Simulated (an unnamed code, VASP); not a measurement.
# AgCl: VASP beside the unnamed code

```xyz
2
Lattice="3.4340 0.0000 0.0000 0.0000 3.4340 0.0000 0.0000 0.0000 3.4340" Properties=species:S:1:pos:R:3 pbc="T T T"
Ag    0.0000    0.0000    0.0000
Cl    1.7170    1.7170    1.7170
```

Alike in both runs: task single point; functional PBE; k mesh 2 × 2 × 2; occupations gaussian, width 0.1 eV; no spin polarisation.

|  | VASP | unnamed code |
| --- | --- | --- |
| version | VASP 6.6.1 | unnamed code |
| potentials or method | VASP PAW PBE potentials, release 64 (Ag, Cl) | scalar-relativistic, plane waves, PAW |
| plane-wave cutoff (eV) | 500 | 420 |
| valence electrons in the cell | 18 | 26 |

```csv
,VASP,unnamed code,unnamed code less VASP
gap on the k mesh at the Fermi level (eV),0.33,0.34,+0.004
least direct gap on the mesh (eV),1.71,1.71,+0.001
pressure (GPa),6.9,7.1,+0.15
```

With one functional, cell and mesh, what is left measures potentials, basis and numerics. VASP's potentials hold 18 valence electrons a cell and the unnamed code's 26, so a difference there can come from the potentials and not from the codes.

The k mesh is coarse, so the values compare programs but aren't converged.

How long it took:

- unnamed code: 1.9 s of wall time on 1 thread (processor not recorded), started by `dft run input.yaml --threads 1 --pin off --max-ram 1331MiB --backend cpu --events-out ev --progress --plain --runs-dir out`.

Each run was timed once on a host shared with other jobs, which can slow it. A run may also have computed things that aren't shown. The unnamed code was a development build. These times show the scale of the cost.
